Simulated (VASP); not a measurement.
Write the native input for VASP 6.6.1 that does the following.

| Property | Result |
| --- | --- |
| Task | single point |
| Functional | LDA |
| Potentials or basis | VASP PAW LDA potentials, release 64 (S, Se, Cd) |
| Cutoff | 500 eV |
| k mesh | 4 × 4 × 4 |
| Occupations | fermi-dirac, width 0.02 eV |
| Spin | no spin polarisation |
| Dipole correction | no |
| Further INCAR settings | ALGO = Normal; EDIFF = 1e-06; NBANDS = 26 |

The structure of Cd2SeS lies in POSCAR:

```
Cd2SeS
1.0
    1.9694779006      1.1370785961      6.4318416957
   -1.9694779006      1.1370785961      6.4318416957
    0.0000000000     -2.2741571922      6.4318416957
S Se Cd
1 1 2
Direct
    1.0000000000      0.0000000000      0.0000000000
    0.5000000000      0.5000000000      0.5000000000
    0.2530031832      0.2530031832      0.2530031832
    0.7469968168      0.7469968168      0.7469968168
```

One way to write it, as run:

INCAR

```
SYSTEM = Cd2SeS
PREC = Accurate
ENCUT = 500
EDIFF = 1E-6
ISMEAR = -1
SIGMA = 0.02
LREAL = .FALSE.
LASPH = .TRUE.
NELM = 120
ALGO = Normal
ISIF = 2
LWAVE = .FALSE.
LCHARG = .FALSE.
NBANDS = 26
GGA_COMPAT = .FALSE.
```

KPOINTS

```
Automatic mesh
0
G
  4 4 4
  0 0 0
```

Potentials or basis: VASP PAW LDA potentials, release 64 (S, Se, Cd).

Command:

```bash
$ cat potpaw_LDA.64/S/POTCAR potpaw_LDA.64/Se/POTCAR potpaw_LDA.64/Cd/POTCAR > POTCAR
$ mpirun -np 1 vasp_std > vasp.out
```

Results of the run:

- Pressure: -4.0 GPa
- Largest force: 0.076 eV/Å
- Band gap on the k mesh: zero (bands 18 and 19 overlap by 0.09 eV)

Caveat: the k points lie up to 0.47 Å⁻¹ apart; semilocal functionals underestimate gaps, and a narrow one can read as zero.

It took 86 s on 1 thread of Intel Xeon 8481C, with other jobs on the host, peak memory 0.27 GiB.
